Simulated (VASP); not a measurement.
# AgPb2 (P1) in VASP: single point with r2SCAN

Aim: the single point of AgPb2 with r2SCAN.

All numbers are computed with VASP 6.6.1; they aren't measurements. Logs are shortened: lines on timing, memory, paths and dates and some standing lists are left out, and cuts for length are marked.

## 1. The cell of the first run

The typed cell holds 6 atoms: a = 5.896 Å, b = 5.900 Å, c = 5.900 Å, α = 104.46°, β = 120.00°, γ = 60.03°.

## 2. Single point, r2SCAN

File POSCAR:

```
AgPb2
1.0
   -0.0010715600     -0.0007969800      5.8960082800
    3.6138998100     -3.6139563100      2.9478361200
    3.6142338600      3.6132188000     -2.9491495500
Ag Pb
2 4
Direct
    0.2507020000      0.9867130000      0.9926780000
    0.7675480000      0.0062270000      0.0102590000
    0.6560370000      0.5068750000      0.8065730000
    0.1509140000      0.1928430000      0.5115380000
    0.3474510000      0.4984710000      0.1855550000
    0.8612630000      0.7978380000      0.5132180000
```

File INCAR.step1:

```
SYSTEM = AgPb2
PREC = Accurate ; ENCUT = 520
ISMEAR = -1 ; SIGMA = 0.0108
LREAL = .False. ; LASPH = .True.
NELM = 100 ; NBANDS = 48
GGA = PE ; ALGO = Normal
EDIFF = 1E-4 ; LWAVE = .True.
LCHARG = .False.
```

File INCAR.step2:

```
SYSTEM = AgPb2
PREC = Accurate ; ENCUT = 520
EDIFF = 1E-6 ; ISMEAR = -1
SIGMA = 0.0108 ; LREAL = .False.
LASPH = .True. ; NELM = 100
ALGO = Normal ; ISIF = 2
LWAVE = .False. ; LCHARG = .True.
METAGGA = R2SCAN ; LMIXTAU = .True.
LELF = .True. ; LVHAR = .True.
NBANDS = 48 ; ISTART = 1
```

File KPOINTS:

```
Automatic mesh
0
Gamma
  4 4 4
  0 0 0
```

Potentials or basis: VASP PAW PBE potentials, release 64 (Ag, Pb_d).

Launch:

```console
cat potpaw_PBE.64/Ag/POTCAR potpaw_PBE.64/Pb_d/POTCAR > POTCAR
cp INCAR.step1 INCAR
mpirun -np 1 vasp_std > vasp.out
cp INCAR.step2 INCAR
mpirun -np 1 vasp_std > vasp.out
```

OUTCAR:

```text
SYSTEM = AgPb2
   PREC = Accurate
   ENCUT = 520
   EDIFF = 1E-6
   ISMEAR = -1
   LREAL = .False.
   LASPH = .True.
   NELM = 100
   ISIF = 2
   METAGGA = R2SCAN
   ISTART = 1

 ion  position               nearest neighbor table
   1  0.251  0.987  0.993-   2 2.85   6 3.00   4 3.04   3 3.04   5 3.04   2 3.06   3 3.16   5 3.18
                             6 3.21   4 3.23
   2  0.768  0.006  0.010-   1 2.85   4 3.04   1 3.06   5 3.08   5 3.08   6 3.09   3 3.11   3 3.15
                             4 3.16   6 3.18
   3  0.656  0.507  0.807-   1 3.04   2 3.11   2 3.15   1 3.16   5 3.17   5 3.52   5 3.54   4 3.61
                             6 3.61   6 3.64   4 3.75   4 3.82   6 3.91   6 3.92   4 3.94
   4  0.151  0.193  0.512-   1 3.04   2 3.04   6 3.09   2 3.16   1 3.23   6 3.51   3 3.61   6 3.63
                             5 3.67   3 3.75   5 3.78   5 3.79   3 3.82   5 3.92   3 3.94
   5  0.347  0.498  0.186-   1 3.04   2 3.08   2 3.08   3 3.17   1 3.18   3 3.52   3 3.54   4 3.67
                             6 3.72   6 3.72   6 3.76   4 3.78   4 3.79   4 3.92   6 3.95
   6  0.861  0.798  0.513-   1 3.00   2 3.09   4 3.09   2 3.18   1 3.21   4 3.51   3 3.61   4 3.63
                             3 3.64   5 3.72   5 3.72   5 3.76   3 3.91   3 3.92   5 3.95

  LATTYP: Found a triclinic cell.
 ALAT       =     5.9004677408
 B/A-ratio  =     1.7320390683
 C/A-ratio  =     0.9999306360
 COS(alpha) =     0.0000135472
 COS(beta)  =     0.2496228212
 COS(gamma) =     0.8662434906

  Lattice vectors:

 A1 = (  -3.6142338600,  -3.6132188000,   2.9491495500)
 A2 = (  -7.2273961600,  -7.2256406200,   0.0022908200)
 A3 = (   3.6138998100,  -3.6139563100,   2.9478361200)

Analysis of symmetry for initial positions (statically):
=====================================================================
 Subroutine PRICEL returns:
 Original cell was already a primitive cell.

 Routine SETGRP: Setting up the symmetry group for a
 triclinic supercell.

 Subroutine GETGRP returns: Found  1 space group operations
 (whereof  1 operations were pure point group operations)
 out of a pool of  2 trial point group operations.

The static configuration has the point symmetry C_1 .

Analysis of symmetry for dynamics (positions and initial velocities):
=====================================================================
 Subroutine PRICEL returns:
 Original cell was already a primitive cell.

 Routine SETGRP: Setting up the symmetry group for a
 triclinic supercell.

 Subroutine GETGRP returns: Found  1 space group operations
 (whereof  1 operations were pure point group operations)
 out of a pool of  2 trial point group operations.

The dynamic configuration has the point symmetry C_1 .

[... 106 lines left out ...]
   EDIFF  = 0.1E-05   stopping-criterion for ELM
   LREAL  =      F    real-space projection
   EDIFFG = 0.1E-04   stopping-criterion for IOM
   NSW    =      0    number of steps for IOM
   IBRION =     -1    ionic relax: 0-MD 1-quasi-New 2-CG
   NFREE  =      0    steps in history (QN), initial steepest desc. (CG)
   ISIF   =      2    stress and relaxation
   ISYM   =      2    0-nonsym 1-usesym 2-fastsym
   POTIM  = 0.5000    time-step for ionic-motion
   TEBEG  =    0.0;   TEEND  =   0.0 temperature during run
   PSTRESS=    0.0 pullay stress
   NELECT =      78.0000    total number of electrons
   NUPDOWN=      -1.0000    fix difference up-down
   EMIN   =  10.00;   EMAX   =-10.00  energy-range for DOS
   EFERMI =   0.00;   METHOD = LEGACY
   ISMEAR =    -1;   SIGMA  =   0.01  broadening in eV -4-tet -1-fermi 0-gaus
   EFERMI_NEDOS =   21; number of points for ismear=-14 and -15
   IALGO  =     38    algorithm
   IMIX   =      4    mixing-type and parameters
     AMIX     =   0.40;   BMIX     =  1.00
     AMIX_MAG =   1.60;   BMIX_MAG =  1.00
  volume/ion in A,a.u.               =      25.66       173.19
  Fermi-wavevector in a.u.,A,eV,Ry     =   1.305013  2.466116 23.171511  1.703058
  Thomas-Fermi vector in A             =   2.435910
   LORBIT       =      0    0 simple, 1 ext, 2 COOP (PROOUT), +10 PAW based schemes
   METAGGA = R2SCAN    functional components
   LHFCALC =     F    Hartree Fock is set to
   AEXX    =    0.0000 exact exchange contribution
   IVDW    =     0    specifies the selected vdW correction
   LEPSILON=     F    determine dielectric tensor
   LRPA    =     F    only Hartree local field effects (RPA)
 non-spin polarized calculation
  energy-cutoff  :      520.00
  volume of cell :      153.98
 maximum number of plane-waves:      4174
 NGX is ok and might be reduce to    48
   NGX = 21   NGY = 21   NGZ = 21

 number of electron      78.0000002 magnetization

 Free energy of the ion-electron system (eV)
  ---------------------------------------------------
  ext. energy  EPLUGINS =         0.00000000
  ---------------------------------------------------
  free energy    TOTEN  =      -267.57931896 eV

  energy without entropy =     -267.57837441  energy(sigma->0) =     -267.57884668

 E-fermi :   7.7375     XC(G=0): -11.4202

 val. band max:        7.7250102679   @ k =   0.5000   0.2500   0.0000
 cond. band min:       7.7944477595   @ k =   0.5000   0.2500   0.2500
 fundamental gap:      0.0694374916
 Fermi energy:         7.7375460842

 k-point     1 :       0.0000    0.0000    0.0000
  band No.  band energies     occupation
      1     -10.1539      2.00000
      2     -10.1052      2.00000
      3     -10.0952      2.00000
      4     -10.0802      2.00000
      5     -10.0658      2.00000
      6     -10.0411      2.00000
[... 1213 lines left out ...]
     47      12.7616      0.00000
     48      13.4827      0.00000

 [... further k-points ...]
[... 5 lines left out ...]
  --------------------------------------------------------------------------------------
  -------------------------------------------------------------------------------------
  Total        1.5068389      1.3385291      0.2790080     -0.2986608     -0.0457084      0.0764346
  in kB       15.6784266     13.9271896      2.9030352     -3.1075195     -0.4755885      0.7952906
  external PRESSURE =      10.8362171 kB  Pullay stress =       0.0000000 kB

 VOLUME and BASIS-vectors are now :
 -----------------------------------------------------------------------------
  energy-cutoff  :      520.00
  volume of cell :      153.98
      direct lattice vectors                 reciprocal lattice vectors
    -0.001071560 -0.000796980  5.896008280     0.000044945  0.138404856  0.169624991
     3.613899810 -3.613956310  2.947836120     0.138334182 -0.138367790  0.000006438
     3.614233860  3.613218800 -2.949149550     0.138362428  0.138396036  0.000043854

 POSITION                                       TOTAL-FORCE (eV/Angst)
 -----------------------------------------------------------------------------------
      7.15338      0.02063      1.45925         0.308472      0.062413      0.247586
      0.05876      0.01395      4.51357        -0.061127     -0.026816     -0.318050
      4.74624      1.08198      2.98348         0.154183      0.250658      0.072503
      2.54557      1.15125     -0.05034        -0.391165      0.334667      0.154088
      2.47169     -1.13128      2.97076        -0.213626     -0.041640     -0.069093
      4.73727     -1.02967      5.91635         0.203262     -0.579281     -0.087035
 -----------------------------------------------------------------------------------
    total drift:                                0.000342      0.000299     -0.000201

  FREE ENERGIE OF THE ION-ELECTRON SYSTEM (eV)
  ---------------------------------------------------
  free  energy   TOTEN  =      -267.5793189613 eV

  energy  without entropy=     -267.5783744077  energy(sigma->0) =     -267.57884668
```

OUTCAR.step1:

```text
SYSTEM = AgPb2
   PREC = Accurate
   ENCUT = 520
   ISMEAR = -1
   LREAL = .False.
   LASPH = .True.
[... 1471 lines left out ...]
      2.54557      1.15125     -0.05034        -0.395637      0.314881      0.175943
      2.47169     -1.13128      2.97076        -0.200729     -0.009583     -0.073587
      4.73727     -1.02967      5.91635         0.173258     -0.601072     -0.092111
 -----------------------------------------------------------------------------------
    total drift:                               -0.000881     -0.000152     -0.000237

  FREE ENERGIE OF THE ION-ELECTRON SYSTEM (eV)
  ---------------------------------------------------
  free  energy   TOTEN  =       -19.4197095508 eV

  energy  without entropy=      -19.4186450532  energy(sigma->0) =      -19.41917730
```

OSZICAR.step1:

```text
N       E                     dE             d eps       ncg     rms          rms(c)
DAV:   1     0.942530510521E+03    0.94253E+03   -0.37496E+04  3456   0.196E+03
DAV:   2     0.853662589157E+02   -0.85716E+03   -0.82960E+03  3472   0.541E+02
DAV:   3    -0.156651506019E+02   -0.10103E+03   -0.97681E+02  4056   0.220E+02
DAV:   4    -0.199516398968E+02   -0.42865E+01   -0.42732E+01  4024   0.463E+01
DAV:   5    -0.201150312658E+02   -0.16339E+00   -0.16338E+00  4224   0.860E+00    0.602E+00
DAV:   6    -0.194576433194E+02    0.65739E+00   -0.32429E+00  4016   0.115E+01    0.493E+00
DAV:   7    -0.194338480143E+02    0.23795E-01   -0.24197E-01  3776   0.324E+00    0.254E+00
DAV:   8    -0.194210768365E+02    0.12771E-01   -0.51017E-02  4408   0.180E+00    0.303E-01
DAV:   9    -0.194197986848E+02    0.12782E-02   -0.72424E-03  4248   0.694E-01    0.150E-01
DAV:  10    -0.194197154666E+02    0.83218E-04   -0.18551E-03  4672   0.391E-01    0.288E-02
DAV:  11    -0.194197095508E+02    0.59158E-05   -0.64572E-05  1784   0.732E-02
   1 F= -.19419710E+02 E0= -.19419177E+02  d E =-.106450E-02
```

It took 12 min on 1 thread of Intel Xeon Platinum 8488C (Sapphire Rapids), shared host; peak memory 0.48 GiB.

What came out:

```
Free energy            : -267.5793 eV
Pressure               : 1.1 GPa
Largest force          : 0.620 eV/Å
Band gap on the k mesh : zero (bands 39 and 40 overlap by 2.39 eV)
```

Forces in eV/Å, atoms in the order of the input:
```
Ag   0.308  0.062  0.248
Ag  -0.061 -0.027 -0.318
Pb   0.154  0.251  0.073
Pb  -0.391  0.335  0.154
Pb  -0.214 -0.042 -0.069
Pb   0.203 -0.579 -0.087
```

Stress tensor (GPa, compression positive):
```
 1.57 -0.31  0.08
-0.31  1.39 -0.05
 0.08 -0.05  0.29
```

Caveat: the PAW data sets were made with another functional, which shifts forces and pressure a little; spin-orbit coupling is left out, which moves the levels of the heavy elements.

The gap in the log of VASP goes by the Fermi energy; the results here count the filled bands.